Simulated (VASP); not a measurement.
# Rb3Hg (Pm-3m) in VASP: a series of runs

Rb3Hg is run at these levels: LDA; tasks: single point.

Program: VASP 6.6.1. These are calculated values, not measurements. Logs are shortened: lines on timing, memory, paths and dates and some standing lists are left out, and cuts for length are marked.

### 1 The cell of the first run

It takes space group Pm-3m (No. 221, cubic). Conventional cell: a = 5.792 Å, b = 5.792 Å, c = 5.792 Å, α = 90.00°, β = 90.00°, γ = 90.00°. Within 5.4 Å of Hg (site symmetry m-3m) lie 12 Rb at 4.10 Å. Rb (site symmetry 4/mmm) has 4 Hg at 4.10 Å and 8 Rb at 4.10 Å within 5.4 Å.

### 2 Single point, LDA

INCAR reads:

```
PREC     = Accurate       # precision mode
ENCUT    = 500            # plane-wave cutoff, eV
EDIFF    = 1E-6           # SCF threshold, eV
ISMEAR   = -1             # smearing method
SIGMA    = 0.05           # smearing width, eV
LREAL    = F              # projectors in reciprocal space
LASPH    = T              # aspherical terms in the spheres
NELM     = 120            # most SCF steps
ALGO     = Normal         # electronic algorithm
ISIF     = 2              # what is computed and relaxed
LWAVE    = F              # write WAVECAR
LCHARG   = T              # write CHGCAR
LELF     = T              # ELF
LVHAR    = T            
NBANDS   = 28             # bands
GGA_COMPAT= F
```

KPOINTS reads:

```
regular mesh
0
Gamma
  4 4 4
```

POSCAR reads:

```
Rb3Hg
1.0
    5.7924159222      0.0000000000      0.0000000000
    0.0000000000      5.7924159222      0.0000000000
    0.0000000000      0.0000000000      5.7924159222
Hg Rb
1 3
Direct
    0.0000000000      0.0000000000      0.0000000000
    0.0000000000      0.5000000000      0.5000000000
    0.5000000000      0.0000000000      0.5000000000
    0.5000000000      0.5000000000      0.0000000000
```

Potentials or basis: VASP PAW LDA potentials, release 64 (Hg, Rb_sv).

Launch:

```bash
> cat potpaw_LDA.64/Hg/POTCAR potpaw_LDA.64/Rb_sv/POTCAR > POTCAR
> mpirun -np 1 vasp_std > vasp.out
```

OUTCAR:

```text
PREC = Accurate
   ENCUT = 500
   EDIFF = 1E-6
   ISMEAR = -1
   LREAL = F
   LASPH = T
   NELM = 120
   ISIF = 2

 ion  position               nearest neighbor table
   1  0.000  0.000  0.000-   2 4.10   3 4.10   4 4.10   2 4.10   3 4.10   2 4.10   4 4.10   2 4.10
                             3 4.10   4 4.10   3 4.10   4 4.10
   2  0.000  0.500  0.500-   1 4.10   3 4.10   4 4.10   1 4.10   4 4.10   1 4.10   3 4.10   1 4.10
                             3 4.10   4 4.10   4 4.10   3 4.10
   3  0.500  0.000  0.500-   1 4.10   2 4.10   4 4.10   1 4.10   4 4.10   2 4.10   4 4.10   4 4.10
                             1 4.10   2 4.10   1 4.10   2 4.10
   4  0.500  0.500  0.000-   1 4.10   2 4.10   3 4.10   2 4.10   3 4.10   1 4.10   3 4.10   3 4.10
                             1 4.10   2 4.10   2 4.10   1 4.10

  LATTYP: Found a simple cubic cell.
 ALAT       =     5.7924159222

  Lattice vectors:

 A1 = (   5.7924159222,   0.0000000000,   0.0000000000)
 A2 = (   0.0000000000,   5.7924159222,   0.0000000000)
 A3 = (   0.0000000000,   0.0000000000,   5.7924159222)

Analysis of symmetry for initial positions (statically):
=====================================================================
 Subroutine PRICEL returns:
 Original cell was already a primitive cell.

 Routine SETGRP: Setting up the symmetry group for a
 simple cubic supercell.

 Subroutine GETGRP returns: Found 48 space group operations
 (whereof 48 operations were pure point group operations)
 out of a pool of 48 trial point group operations.

The static configuration has the point symmetry O_h .

Analysis of symmetry for dynamics (positions and initial velocities):
=====================================================================
 Subroutine PRICEL returns:
 Original cell was already a primitive cell.

 Routine SETGRP: Setting up the symmetry group for a
 simple cubic supercell.

 Subroutine GETGRP returns: Found 48 space group operations
 (whereof 48 operations were pure point group operations)
 out of a pool of 48 trial point group operations.

The dynamic configuration has the point symmetry O_h .

 Subroutine INISYM returns: Found 48 space group operations
 (whereof 48 operations are pure point group operations),
 and found     1 'primitive' translations

----------------------------------------------------------------------------------------

                                     Primitive cell

  volume of cell :     194.3476

  direct lattice vectors                    reciprocal lattice vectors
     5.792415922  0.000000000  0.000000000     0.172639536  0.000000000  0.000000000
     0.000000000  5.792415922  0.000000000     0.000000000  0.172639536  0.000000000
     0.000000000  0.000000000  5.792415922     0.000000000  0.000000000  0.172639536

  length of vectors
     5.792415922  5.792415922  5.792415922     0.172639536  0.172639536  0.172639536

  position of ions in fractional coordinates (direct lattice)
     0.000000000  0.000000000  0.000000000
     0.000000000  0.500000000  0.500000000
     0.500000000  0.000000000  0.500000000
     0.500000000  0.500000000  0.000000000

  ion indices of the primitive-cell ions
   primitive index   ion index
                 1           1
                 2           2
                 3           3
                 4           4

----------------------------------------------------------------------------------------

 KPOINTS: regular mesh

Automatic generation of k-mesh.
 Grid dimensions read from file:
 generate k-points for:    4    4    4

 Generating k-lattice:

  Cartesian coordinates                     Fractional coordinates (reciprocal lattice)
     0.043159884  0.000000000  0.000000000     0.250000000  0.000000000  0.000000000
     0.000000000  0.043159884  0.000000000     0.000000000  0.250000000  0.000000000
     0.000000000  0.000000000  0.043159884     0.000000000  0.000000000  0.250000000

  Length of vectors
     0.043159884  0.043159884  0.043159884

  Shift w.r.t. Gamma in fractional coordinates (k-lattice)
     0.000000000  0.000000000  0.000000000

 Subroutine IBZKPT returns following result:
 ===========================================

 Found     10 irreducible k-points:

 Following reciprocal coordinates:
            Coordinates               Weight
  0.000000  0.000000  0.000000      1.000000
  0.250000  0.000000  0.000000      6.000000
  0.500000  0.000000  0.000000      3.000000
  0.250000  0.250000  0.000000     12.000000
  0.500000  0.250000  0.000000     12.000000
  0.500000  0.500000  0.000000      3.000000
  0.250000  0.250000  0.250000      8.000000
  0.500000  0.250000  0.250000     12.000000
  0.500000  0.500000  0.250000      6.000000
  0.500000  0.500000  0.500000      1.000000
   k-points           NKPTS =     10   k-points in BZ     NKDIM =     10   number of bands    NBANDS=     28
   number of dos      NEDOS =    301   number of ions     NIONS =      4
   total plane-waves  NPLWV =  74088
   dimension x,y,z NGX =    42 NGY =   42 NGZ =   42
   dimension x,y,z NGXF=    84 NGYF=   84 NGZF=   84
   ions per type =               1   3
   NGX,Y,Z   is equivalent  to a cutoff of  12.05, 12.05, 12.05 a.u.
   NGXF,Y,Z  is equivalent  to a cutoff of  24.11, 24.11, 24.11 a.u.
 SYSTEM =  unknown system
   PREC   = accura    normal or accurate (medium, high low for compatibility)
   ISTART =      0    job   : 0-new  1-cont  2-samecut
   ICHARG =      2    charge: 1-file 2-atom 10-const
   ISPIN  =      1    spin polarized calculation?
   LNONCOLLINEAR =      F non collinear calculations
   LSORBIT =      F    spin-orbit coupling
   LASPH  =      T    aspherical Exc in radial PAW
   ENCUT  =  500.0 eV  36.75 Ry    6.06 a.u.  10.56 10.56 10.56*2*pi/ulx,y,z
   NELM   =    120;   NELMIN=  2; NELMDL= -5     # of ELM steps
   EDIFF  = 0.1E-05   stopping-criterion for ELM
   LREAL  =      F    real-space projection
   EDIFFG = 0.1E-04   stopping-criterion for IOM
   NSW    =      0    number of steps for IOM
   IBRION =     -1    ionic relax: 0-MD 1-quasi-New 2-CG
   NFREE  =      0    steps in history (QN), initial steepest desc. (CG)
   ISIF   =      2    stress and relaxation
   ISYM   =      2    0-nonsym 1-usesym 2-fastsym
   POTIM  = 0.5000    time-step for ionic-motion
   TEBEG  =    0.0;   TEEND  =   0.0 temperature during run
   PSTRESS=    0.0 pullay stress
   NELECT =      39.0000    total number of electrons
   NUPDOWN=      -1.0000    fix difference up-down
   EMIN   =  10.00;   EMAX   =-10.00  energy-range for DOS
   EFERMI =   0.00;   METHOD = LEGACY
   ISMEAR =    -1;   SIGMA  =   0.05  broadening in eV -4-tet -1-fermi 0-gaus
   EFERMI_NEDOS =   21; number of points for ismear=-14 and -15
   IALGO  =     38    algorithm
   IMIX   =      4    mixing-type and parameters
     AMIX     =   0.40;   BMIX     =  1.00
     AMIX_MAG =   1.60;   BMIX_MAG =  1.00
  volume/ion in A,a.u.               =      48.59       327.88
  Fermi-wavevector in a.u.,A,eV,Ry     =   0.958451  1.811210 12.498700  0.918629
  Thomas-Fermi vector in A             =   2.087560
   LORBIT       =      0    0 simple, 1 ext, 2 COOP (PROOUT), +10 PAW based schemes
   GGA     = CA    functional components
   LHFCALC =     F    Hartree Fock is set to
   AEXX    =    0.0000 exact exchange contribution
   IVDW    =     0    specifies the selected vdW correction
   LEPSILON=     F    determine dielectric tensor
   LRPA    =     F    only Hartree local field effects (RPA)
 non-spin polarized calculation
  energy-cutoff  :      500.00
  volume of cell :      194.35
 maximum number of plane-waves:      4972
   NGX = 21   NGY = 21   NGZ = 21

 number of electron      38.9999994 magnetization

 Free energy of the ion-electron system (eV)
  ---------------------------------------------------
  ext. energy  EPLUGINS =         0.00000000
  ---------------------------------------------------
  free energy    TOTEN  =        -4.22623752 eV

  energy without entropy =       -4.19368123  energy(sigma->0) =       -4.20995938

 E-fermi :   1.0948     XC(G=0):  -7.5782

 val. band max:        1.0673444329   @ k =   0.5000   0.2500   0.0000
 cond. band min:       1.1033045810   @ k =   0.2500   0.2500   0.0000
 fundamental gap:      0.0359601481
 Fermi energy:         1.0947526561

 k-point     1 :       0.0000    0.0000    0.0000
  band No.  band energies     occupation
      1     -27.4935      2.00000
      2     -27.4296      2.00000
      3     -27.4296      2.00000
      4     -11.8992      2.00000
      5     -11.8992      2.00000
      6     -11.8992      2.00000
[... 20 lines left out ...]
     27       3.3079      0.00000
     28       3.8390      0.00000

 k-point     2 :       0.2500    0.0000    0.0000
  band No.  band energies     occupation
      1     -27.4853      2.00000
      2     -27.4377      2.00000
      3     -27.4295      2.00000
      4     -11.8656      2.00000
      5     -11.8656      2.00000
      6     -11.8467      2.00000
[... 20 lines left out ...]
     27       3.7164      0.00000
     28       4.3342      0.00000

 k-point     3 :       0.5000    0.0000    0.0000
  band No.  band energies     occupation
      1     -27.4721      2.00000
      2     -27.4508      2.00000
      3     -27.4294      2.00000
      4     -11.8222      2.00000
      5     -11.8222      2.00000
      6     -11.7284      2.00000
[... 20 lines left out ...]
     27       4.0672      0.00000
     28       4.8415      0.00000

 k-point     4 :       0.2500    0.2500    0.0000
  band No.  band energies     occupation
      1     -27.4781      2.00000
      2     -27.4401      2.00000
      3     -27.4341      2.00000
      4     -11.9037      2.00000
      5     -11.8297      2.00000
      6     -11.7496      2.00000
[... 144 lines left out ...]
     27       4.5627      0.00000
     28       4.9689      0.00000

 k-point     9 :       0.5000    0.5000    0.2500
  band No.  band energies     occupation
      1     -27.4505      2.00000
      2     -27.4505      2.00000
      3     -27.4505      2.00000
      4     -12.0469      2.00000
      5     -11.8142      2.00000
      6     -11.7513      2.00000
[... 20 lines left out ...]
     27       4.8574      0.00000
     28       5.2619      0.00000

 k-point    10 :       0.5000    0.5000    0.5000
  band No.  band energies     occupation
      1     -27.4504      2.00000
      2     -27.4504      2.00000
      3     -27.4504      2.00000
      4     -12.1201      2.00000
      5     -11.8101      2.00000
      6     -11.8101      2.00000
[... 20 lines left out ...]
     27       5.1517      0.00000
     28       5.1617      0.00000

------------------------ aborting loop because EDIFF is reached ----------------------------------------

  FORCE on cell =-STRESS in cart. coord.  units (eV):
  Direction    XX          YY          ZZ          XY          YZ          ZX
  --------------------------------------------------------------------------------------
  -------------------------------------------------------------------------------------
  Total        0.0156224      0.0156224      0.0156224     -0.0000000     -0.0000000     -0.0000000
  in kB        0.1287892      0.1287892      0.1287892     -0.0000000     -0.0000000     -0.0000000
  external PRESSURE =       0.1287892 kB  Pullay stress =       0.0000000 kB

 VOLUME and BASIS-vectors are now :
 -----------------------------------------------------------------------------
  energy-cutoff  :      500.00
  volume of cell :      194.35
      direct lattice vectors                 reciprocal lattice vectors
     5.792415922  0.000000000  0.000000000     0.172639536  0.000000000  0.000000000
     0.000000000  5.792415922  0.000000000     0.000000000  0.172639536  0.000000000
     0.000000000  0.000000000  5.792415922     0.000000000  0.000000000  0.172639536

 POSITION                                       TOTAL-FORCE (eV/Angst)
 -----------------------------------------------------------------------------------
      0.00000      0.00000      0.00000         0.000000      0.000000      0.000000
      0.00000      2.89621      2.89621         0.000000      0.000000      0.000000
      2.89621      0.00000      2.89621         0.000000      0.000000      0.000000
      2.89621      2.89621      0.00000         0.000000      0.000000      0.000000
 -----------------------------------------------------------------------------------
    total drift:                                0.000000     -0.000000     -0.000000

  FREE ENERGIE OF THE ION-ELECTRON SYSTEM (eV)
  ---------------------------------------------------
  free  energy   TOTEN  =        -4.2262375231 eV

  energy  without entropy=       -4.1936812338  energy(sigma->0) =       -4.20995938
```

Run time: 45 s. Hardware: 1 thread of Intel Xeon (Emerald Rapids), shared host; peak memory 0.23 GiB.

What came out:

| Item | Value |
| --- | --- |
| Free energy | -4.2262 eV |
| Pressure | 0.0 GPa |
| Band gap on the k mesh | zero (an odd number of electrons rules out a gap without spin polarisation) |

Caveat: spin-orbit coupling is left out, which moves the levels of the heavy elements.

### 3 Single point, LDA

This run uses another cell than the first one, of 49.32 Å³/atom.

INCAR reads:

```
SYSTEM = Rb3Hg
ALGO = Normal
EDIFF = 1E-6
ENCUT = 500
GGA_COMPAT = .FALSE.
ISIF = 2
ISMEAR = -1
LASPH = .TRUE.
LCHARG = .FALSE.
LREAL = .FALSE.
LWAVE = .FALSE.
NBANDS = 28
NELM = 120
PREC = Accurate
SIGMA = 0.05
```

KPOINTS reads:

```
k-points
0
G
  4 4 4
  0 0 0
```

POSCAR reads:

```
Rb3Hg
1.0
    5.8212343862      0.0000000000      0.0000000000
    0.0000000000      5.8212343862      0.0000000000
    0.0000000000      0.0000000000      5.8212343862
Hg Rb
1 3
Direct
    0.0000000000      0.0000000000      0.0000000000
    0.0000000000      0.5000000000      0.5000000000
    0.5000000000      0.0000000000      0.5000000000
    0.5000000000      0.5000000000      0.0000000000
```

Potentials or basis: VASP PAW LDA potentials, release 64 (Hg, Rb_sv).

Launch:

```bash
> cat potpaw_LDA.64/Hg/POTCAR potpaw_LDA.64/Rb_sv/POTCAR > POTCAR
> mpirun -np 1 vasp_std > vasp.out
```

Run time: 44 s. Hardware: 1 thread of Intel Xeon (Emerald Rapids), shared host; peak memory 0.23 GiB.

Results (log left out):

```yaml
Free_energy: -4.2260 eV
Pressure: -0.1 GPa
Band_gap_on_the_k_mesh: zero (an odd number of electrons rules out a gap without spin polarisation)
```

Levels at points of the mesh, in eV from the Fermi level:
```
           k point  band 15  band 16  band 17  band 18  band 19  band 20  band 21  band 22  band 23  band 24
(0.00, 0.00, 0.00)    -6.96    -6.96    -6.96    -4.90    -0.99     1.40     1.40     1.47     1.47     1.47
(0.50, 0.00, 0.00)    -6.95    -6.95    -6.94    -4.46    -1.50     0.63     0.97     0.97     1.88     2.44
(0.50, 0.50, 0.00)    -6.95    -6.94    -6.93    -4.29    -0.57    -0.57     0.33     0.84     2.43     2.45
(0.50, 0.50, 0.50)    -6.97    -6.93    -6.93    -4.36     0.54     0.54     0.54     0.65     0.65     0.65
```

Caveat: spin-orbit coupling is left out, which moves the levels of the heavy elements.

The gap in the log of VASP goes by the Fermi energy; the results here count the filled bands.